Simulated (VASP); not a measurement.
# B3C (Im-3m) in VASP: relaxation of cell and atoms with PBE

Aim: the relaxation of cell and atoms of B3C with PBE.

Program: VASP 6.6.1. These are calculated values, not measurements. Logs are shortened: lines on timing, memory, paths and dates and some standing lists are left out, and cuts for length are marked.

**1. The cell of the first run**

The structure is cubic, space group Im-3m (No. 229). Conventional cell: a = 4.432 Å, b = 4.432 Å, c = 4.432 Å, α = 90.00°, β = 90.00°, γ = 90.00°. B (site symmetry 4/mmm) has 4 B at 2.22 Å and 2 C at 2.22 Å within 2.9 Å. Within 2.9 Å of C (site symmetry m-3m) lie 6 B at 2.22 Å.

The cell was generated, and may not be a known phase.

**2. Relaxation of cell and atoms, PBE**

Input file INCAR:

```
SYSTEM = B3C
PREC = Accurate
ENCUT = 600
EDIFF = 1E-7
ISMEAR = 0
SIGMA = 0.2
LREAL = .FALSE.
LASPH = .TRUE.
NELM = 120
ALGO = Normal
ISIF = 3
LWAVE = .FALSE.
LCHARG = .FALSE.
GGA = PE
IBRION = 2
NSW = 36
EDIFFG = -0.08
GGA_COMPAT = .FALSE.
NELMIN = 4
```

Input file KPOINTS:

```
regular mesh
0
G
  6 6 6
  0 0 0
```

Input file POSCAR:

```
B3C
1.0
   -2.2162223600      2.2162223600      2.2162223600
    2.2162223600     -2.2162223600      2.2162223600
    2.2162223600      2.2162223600     -2.2162223600
B C
3 1
Direct
    0.0000000000      0.5000000000      0.5000000000
    0.5000000000      0.0000000000      0.5000000000
    0.5000000000      0.5000000000      0.0000000000
    0.0000000000      0.0000000000      0.0000000000
```

Potentials or basis: VASP PAW PBE potentials, release 64 (B, C).

The run is started by

```bash
> cat potpaw_PBE.64/B/POTCAR potpaw_PBE.64/C/POTCAR > POTCAR
> mpirun -np 1 vasp_std > vasp.out
```

OUTCAR:

```text
SYSTEM = B3C
   PREC = Accurate
   ENCUT = 600
   EDIFF = 1E-7
   ISMEAR = 0
   LREAL = .FALSE.
   LASPH = .TRUE.
   NELM = 120
   ISIF = 3
   GGA = PE
   IBRION = 2
   NSW = 36
   EDIFFG = -0.08
   NELMIN = 4

 ion  position               nearest neighbor table
   1  0.000  0.500  0.500-
   2  0.500  0.000  0.500-
   3  0.500  0.500  0.000-
   4  0.000  0.000  0.000-

  LATTYP: Found a body centered cubic cell.
 ALAT       =     4.4324447200

  Lattice vectors:

 A1 = (  -2.2162223600,   2.2162223600,   2.2162223600)
 A2 = (   2.2162223600,  -2.2162223600,   2.2162223600)
 A3 = (   2.2162223600,   2.2162223600,  -2.2162223600)

Analysis of symmetry for initial positions (statically):
=====================================================================
 Subroutine PRICEL returns:
 Original cell was already a primitive cell.

 Routine SETGRP: Setting up the symmetry group for a
 body centered cubic supercell.

 Subroutine GETGRP returns: Found 48 space group operations
 (whereof 48 operations were pure point group operations)
 out of a pool of 48 trial point group operations.

The static configuration has the point symmetry O_h .

Analysis of symmetry for dynamics (positions and initial velocities):
=====================================================================
 Subroutine PRICEL returns:
 Original cell was already a primitive cell.

 Routine SETGRP: Setting up the symmetry group for a
 body centered cubic supercell.

 Subroutine GETGRP returns: Found 48 space group operations
 (whereof 48 operations were pure point group operations)
 out of a pool of 48 trial point group operations.

The dynamic configuration has the point symmetry O_h .

 Subroutine INISYM returns: Found 48 space group operations
 (whereof 48 operations are pure point group operations),
 and found     1 'primitive' translations

----------------------------------------------------------------------------------------

                                     Primitive cell

  volume of cell :      43.5412

  direct lattice vectors                    reciprocal lattice vectors
    -2.216222360  2.216222360  2.216222360     0.000000000  0.225609131  0.225609131
     2.216222360 -2.216222360  2.216222360     0.225609131  0.000000000  0.225609131
     2.216222360  2.216222360 -2.216222360     0.225609131  0.225609131  0.000000000

  length of vectors
     3.838609728  3.838609728  3.838609728     0.319059492  0.319059492  0.319059492

  position of ions in fractional coordinates (direct lattice)
     0.000000000  0.500000000  0.500000000
     0.500000000  0.000000000  0.500000000
     0.500000000  0.500000000  0.000000000
     0.000000000  0.000000000  0.000000000

  ion indices of the primitive-cell ions
   primitive index   ion index
                 1           1
                 2           2
                 3           3
                 4           4

----------------------------------------------------------------------------------------

 KPOINTS: regular mesh

Automatic generation of k-mesh.
 Grid dimensions read from file:
 generate k-points for:    6    6    6

 Generating k-lattice:

  Cartesian coordinates                     Fractional coordinates (reciprocal lattice)
     0.000000000  0.037601522  0.037601522     0.166666667  0.000000000  0.000000000
     0.037601522  0.000000000  0.037601522     0.000000000  0.166666667  0.000000000
     0.037601522  0.037601522  0.000000000     0.000000000  0.000000000  0.166666667

  Length of vectors
     0.053176582  0.053176582  0.053176582

  Shift w.r.t. Gamma in fractional coordinates (k-lattice)
     0.000000000  0.000000000  0.000000000

 Subroutine IBZKPT returns following result:
 ===========================================

 Found     16 irreducible k-points:

 Following reciprocal coordinates:
            Coordinates               Weight
  0.000000  0.000000  0.000000      1.000000
  0.166667  0.000000  0.000000     12.000000
  0.333333  0.000000  0.000000     12.000000
  0.500000  0.000000  0.000000      6.000000
  0.166667  0.166667  0.000000     24.000000
  0.333333  0.166667 -0.000000     48.000000
[... 8 lines left out ...]
  0.500000  0.500000  0.333333     12.000000
  0.500000  0.500000  0.500000      1.000000
   k-points           NKPTS =     16   k-points in BZ     NKDIM =     16   number of bands    NBANDS=     10
   number of dos      NEDOS =    301   number of ions     NIONS =      4
   total plane-waves  NPLWV =  32768
   dimension x,y,z NGX =    32 NGY =   32 NGZ =   32
   dimension x,y,z NGXF=    64 NGYF=   64 NGZF=   64
   ions per type =               3   1
   NGX,Y,Z   is equivalent  to a cutoff of  13.86, 13.86, 13.86 a.u.
   NGXF,Y,Z  is equivalent  to a cutoff of  27.72, 27.72, 27.72 a.u.
 SYSTEM =  B3C
   PREC   = accura    normal or accurate (medium, high low for compatibility)
   ISTART =      0    job   : 0-new  1-cont  2-samecut
   ICHARG =      2    charge: 1-file 2-atom 10-const
   ISPIN  =      1    spin polarized calculation?
   LNONCOLLINEAR =      F non collinear calculations
   LSORBIT =      F    spin-orbit coupling
   LASPH  =      T    aspherical Exc in radial PAW
   ENCUT  =  600.0 eV  44.10 Ry    6.64 a.u.   7.67  7.67  7.67*2*pi/ulx,y,z
   NELM   =    120;   NELMIN=  4; NELMDL= -5     # of ELM steps
   EDIFF  = 0.1E-06   stopping-criterion for ELM
   LREAL  =      F    real-space projection
   EDIFFG = -.8E-01   stopping-criterion for IOM
   NSW    =     36    number of steps for IOM
   IBRION =      2    ionic relax: 0-MD 1-quasi-New 2-CG
   NFREE  =      1    steps in history (QN), initial steepest desc. (CG)
   ISIF   =      3    stress and relaxation
   ISYM   =      2    0-nonsym 1-usesym 2-fastsym
   POTIM  = 0.5000    time-step for ionic-motion
   TEBEG  =    0.0;   TEEND  =   0.0 temperature during run
   PSTRESS=    0.0 pullay stress
   NELECT =      13.0000    total number of electrons
   NUPDOWN=      -1.0000    fix difference up-down
   EMIN   =  10.00;   EMAX   =-10.00  energy-range for DOS
   EFERMI =   0.00;   METHOD = LEGACY
   ISMEAR =     0;   SIGMA  =   0.20  broadening in eV -4-tet -1-fermi 0-gaus
   EFERMI_NEDOS =   21; number of points for ismear=-14 and -15
   IALGO  =     38    algorithm
   IMIX   =      4    mixing-type and parameters
     AMIX     =   0.40;   BMIX     =  1.00
     AMIX_MAG =   1.60;   BMIX_MAG =  1.00
  volume/ion in A,a.u.               =      10.89        73.46
  Fermi-wavevector in a.u.,A,eV,Ry     =   1.094181  2.067703 16.289340  1.197233
  Thomas-Fermi vector in A             =   2.230481
   LORBIT       =      0    0 simple, 1 ext, 2 COOP (PROOUT), +10 PAW based schemes
   GGA     = PE    functional components
   LHFCALC =     F    Hartree Fock is set to
   AEXX    =    0.0000 exact exchange contribution
   IVDW    =     0    specifies the selected vdW correction
   LEPSILON=     F    determine dielectric tensor
   LRPA    =     F    only Hartree local field effects (RPA)
 conjugate gradient relaxation of ions
 non-spin polarized calculation
 Gauss-broadening in eV      SIGMA  =   0.20
  energy-cutoff  :      600.00
  volume of cell :       43.54
 maximum number of plane-waves:      1484
 NGX is ok and might be reduce to    32

--------------------------------------- Ionic step        1  -------------------------------------------

 number of electron      13.0000000 magnetization

 Free energy of the ion-electron system (eV)
  ---------------------------------------------------
  ext. energy  EPLUGINS =         0.00000000
  ---------------------------------------------------
  free energy    TOTEN  =       -19.45263582 eV

  energy without entropy =      -19.41119955  energy(sigma->0) =      -19.43191769

 E-fermi :   2.8427     XC(G=0): -10.5214

 val. band max:        2.7928324157   @ k =   0.3333   0.0000   0.0000
 cond. band min:       2.9223353209   @ k =   0.3333   0.1667  -0.0000
 fundamental gap:      0.1295029052
 Fermi energy:         2.8427448465

 k-point     1 :       0.0000    0.0000    0.0000
  band No.  band energies     occupation
      1      -9.7609      2.00000
      2      -0.9794      2.00000
      3       0.8726      2.00000
      4       0.8726      2.00000
      5       0.8726      2.00000
      6       1.7973      2.00000
      7       1.7973      2.00000
      8       1.7973      2.00000
      9       3.4703      0.00001
     10       3.4703      0.00001

 k-point     2 :       0.1667    0.0000    0.0000
  band No.  band energies     occupation
      1      -9.4356      2.00000
      2      -2.2403      2.00000
      3       0.0875      2.00000
      4       0.4778      2.00000
      5       0.6472      2.00000
      6       1.5170      2.00000
      7       1.8213      2.00000
      8       2.2561      1.99997
      9       4.6925      0.00000
     10       4.9206      0.00000
[... 240 lines left out ...]
 POSITION                                       TOTAL-FORCE (eV/Angst)
 -----------------------------------------------------------------------------------
      0.00000      1.87270      1.87270        -0.000000     -0.000000      0.000000
      0.00000      1.87270      0.00000        -0.000000     -0.000000      0.000000
      1.87270      1.87270      0.00000         0.000000      0.000000     -0.000000
      0.00000      0.00000      0.00000         0.000000     -0.000000      0.000000
 -----------------------------------------------------------------------------------
    total drift:                               -0.000000     -0.000000      0.000000

  FREE ENERGIE OF THE ION-ELECTRON SYSTEM (eV)
  ---------------------------------------------------
  free  energy   TOTEN  =       -23.7227955183 eV

  energy  without entropy=      -23.6948799744  energy(sigma->0) =      -23.70883775

--------------------------------------- Ionic step        3  -------------------------------------------

 number of electron      13.0000000 magnetization

 Free energy of the ion-electron system (eV)
  ---------------------------------------------------
  ext. energy  EPLUGINS =         0.00000000
  ---------------------------------------------------
  free energy    TOTEN  =       -23.76388485 eV

  energy without entropy =      -23.73686623  energy(sigma->0) =      -23.75037554

 E-fermi :   7.9547     XC(G=0): -12.7897

 val. band max:        7.7778040339   @ k =   0.5000   0.5000   0.1667
 cond. band min:       8.0310473005   @ k =   0.3333   0.1667  -0.0000
 fundamental gap:      0.2532432666
 Fermi energy:         7.9547037947

 k-point     1 :       0.0000    0.0000    0.0000
  band No.  band energies     occupation
      1      -9.6287      2.00000
      2       4.2348      2.00000
      3       4.2348      2.00000
      4       4.2348      2.00000
      5       5.8343      2.00000
      6       5.8343      2.00000
      7       5.8343      2.00000
      8       6.9799      2.00000
      9      12.8653      0.00000
     10      12.8653      0.00000

 k-point     2 :       0.1667    0.0000    0.0000
  band No.  band energies     occupation
      1      -9.1510      2.00000
      2       1.8504      2.00000
      3       3.7669      2.00000
      4       4.2871      2.00000
      5       4.6802      2.00000
      6       5.2402      2.00000
      7       6.0772      2.00000
      8       8.7473      0.00000
      9      13.6508      0.00000
     10      13.7647      0.00000
[... 202 lines left out ...]
 POSITION                                       TOTAL-FORCE (eV/Angst)
 -----------------------------------------------------------------------------------
      1.84598      0.00000      0.00000         0.000000     -0.000000      0.000000
      0.00000      1.84598      0.00000        -0.000000      0.000000     -0.000000
      0.00000      0.00000      1.84598        -0.000000     -0.000000      0.000000
      0.00000      0.00000      0.00000        -0.000000      0.000000     -0.000000
 -----------------------------------------------------------------------------------
    total drift:                               -0.000000      0.000000      0.000000

  FREE ENERGIE OF THE ION-ELECTRON SYSTEM (eV)
  ---------------------------------------------------
  free  energy   TOTEN  =       -23.7638848478 eV

  energy  without entropy=      -23.7368662335  energy(sigma->0) =      -23.75037554

 reached required accuracy - stopping structural energy minimisation
```

It took 20 s on 1 thread of Intel Xeon 8481C, shared host; peak memory 0.17 GiB.

Results:

- Free energy: -23.7639 eV
- Relaxed volume: 6.29 Å³/atom
- Relaxed cell: a = 3.197 Å, b = 3.197 Å, c = 3.197 Å, α = 109.47°, β = 109.47°, γ = 109.47°
- Space group after relaxing (to 0.1 Å): Im-3m (No. 229)
- Energy gained by relaxing: 1077.8 meV/atom
- Ionic steps: 3
- Pressure after relaxing: -0.6 GPa
- Band gap on the k mesh: zero (an odd number of electrons rules out a gap without spin polarisation)

Step by step:
```
step  energy change (eV)  largest force (eV/Å)  pressure (GPa)  volume (Å³)
   1              0.0000                0.0000          -47.29        43.54
   2             -4.2702                0.0000          -10.95        26.27
   3             -4.3112                0.0000           -0.55        25.16
```

Final structure:
```
B C
1.0
    -1.84598    1.84598    1.84598
     1.84598   -1.84598    1.84598
     1.84598    1.84598   -1.84598
B C
3 1
Direct
  0.00000 0.50000 0.50000
  0.50000 0.00000 0.50000
  0.50000 0.50000 0.00000
  0.00000 0.00000 0.00000
```

Levels at points of the mesh, in eV from the Fermi level:
| k point | band 2 | band 3 | band 4 | band 5 | band 6 | band 7 | band 8 | band 9 | band 10 |
| --- | --- | --- | --- | --- | --- | --- | --- | --- | --- |
| (0.00, 0.00, 0.00) | -3.72 | -3.72 | -3.72 | -2.12 | -2.12 | -2.12 | -0.97 | 4.91 | 4.91 |
| (0.50, 0.00, 0.00) | -12.31 | -5.29 | -4.82 | -4.02 | -3.97 | 1.47 | 3.06 | 5.14 | 6.89 |
| (0.50, 0.50, 0.50) | -9.24 | -9.24 | -9.24 | -6.27 | -6.27 | 2.33 | 2.33 | 2.33 | 15.16 |

Caveat: the volume moved by over 15 % at a fixed basis, so the end points are rough; an odd number of electrons without spin polarisation forces a metal; a magnetic or distorted state may lie lower.

The gap in the log of VASP goes by the Fermi energy; the results here count the filled bands.